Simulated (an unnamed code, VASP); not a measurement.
# Be6S: VASP beside the unnamed code

The input INCAR:

```
PREC = Accurate
ENCUT = 600
EDIFF = 1E-6
ISMEAR = 0
SIGMA = 0.1
LREAL = F
LASPH = T
NELM = 100
ALGO = Normal
ISIF = 3
LWAVE = F
LCHARG = F
GGA = PE
IBRION = 2
NSW = 100
EDIFFG = -0.01
```

Contents of KPOINTS:

```
Automatic mesh
0
Gamma
  12 12 6
```

POSCAR

```
Be6S
1.0
    3.8905204443      0.0000000000      0.0000000000
   -1.9452602221      3.3692895387      0.0000000000
    0.0000000000      0.0000000000      5.4938809733
Be S
6 1
Direct
    0.6654939150      0.6654939150      0.3369354894
    0.3345060850      0.0000000000      0.3369354894
    0.0000000000      0.3345060850      0.3369354894
    0.6654939150      0.0000000000      0.6630645106
    0.0000000000      0.6654939150      0.6630645106
    0.3345060850      0.3345060850      0.6630645106
    0.0000000000      0.0000000000      0.0000000000
```

Input for the unnamed code:

```yaml
crystal:
  lattice:
    - [3.8905204443, 0.0, 0.0]
    - [-1.9452602221, 3.3692895387, 0.0]
    - [0.0, 0.0, 5.4938809733]
  atoms:
    - { symbol: Be, position: [0.665493915, 0.665493915, 0.3369354894] }
    - { symbol: Be, position: [0.334506085, 0.0, 0.3369354894] }
    - { symbol: Be, position: [0.0, 0.334506085, 0.3369354894] }
    - { symbol: Be, position: [0.665493915, 0.0, 0.6630645106] }
    - { symbol: Be, position: [0.0, 0.665493915, 0.6630645106] }
    - { symbol: Be, position: [0.334506085, 0.334506085, 0.6630645106] }
    - { symbol: S, position: [0.0, 0.0, 0.0] }
basis:
  ecutwfc: 420
kpoints:
  mp_grid: { grid: [12, 12, 6] }
hamiltonian:
  xc: pbe
scf:
  occupations: { method: gaussian, width: 0.1 }
output:
  forces: true
  stress: true
  eigenvalues: true
  write_density: true
  write_potential: true
  elf: true
  volumetric_format: npy
relax:
  adjacent_minimum: "off"
  f_tol: 0.01
  max_steps: 80
  cell: { stress_tol: 0.05 }
```

Alike in both runs: task relaxation of cell and atoms; functional PBE; k mesh 12 × 12 × 6; occupations gaussian, width 0.1 eV; no spin polarisation.

```csv
,VASP,unnamed code
version,VASP 6.6.1,unnamed code
potentials or method,"VASP PAW PBE potentials, release 64 (Be, S)","scalar-relativistic, plane waves, PAW"
plane-wave cutoff (eV),600,420
valence electrons in the cell,18,18
```

|  | VASP | unnamed code | unnamed code less VASP |
| --- | --- | --- | --- |
| gap on the k mesh at the Fermi level, each at its own relaxed structure (eV) | none | none | - |
| relaxed volume (Å³/atom) | 10.38 | 10.36 | -0.019 |
| relaxed length of the cell vector where the two differ most in proportion (Å) | 3.877 | 3.873 | -0.0037 |

A gap of «none» marks a metal or a gap that the smearing closes.

How long it took:

- unnamed code: 78 s of wall time on 1 thread of an Intel Xeon at 2.5 GHz (Skylake/Cascade Lake), started by `dft run input.yaml --threads 1 --pin off --max-ram 2560MiB --backend cpu --events-out ev --progress --plain --runs-dir out`.

Each time is that of a single run on a host shared with other jobs, which can slow it. The unnamed code's time covers its whole relaxation, of 5 steps. The unnamed code was a development build.
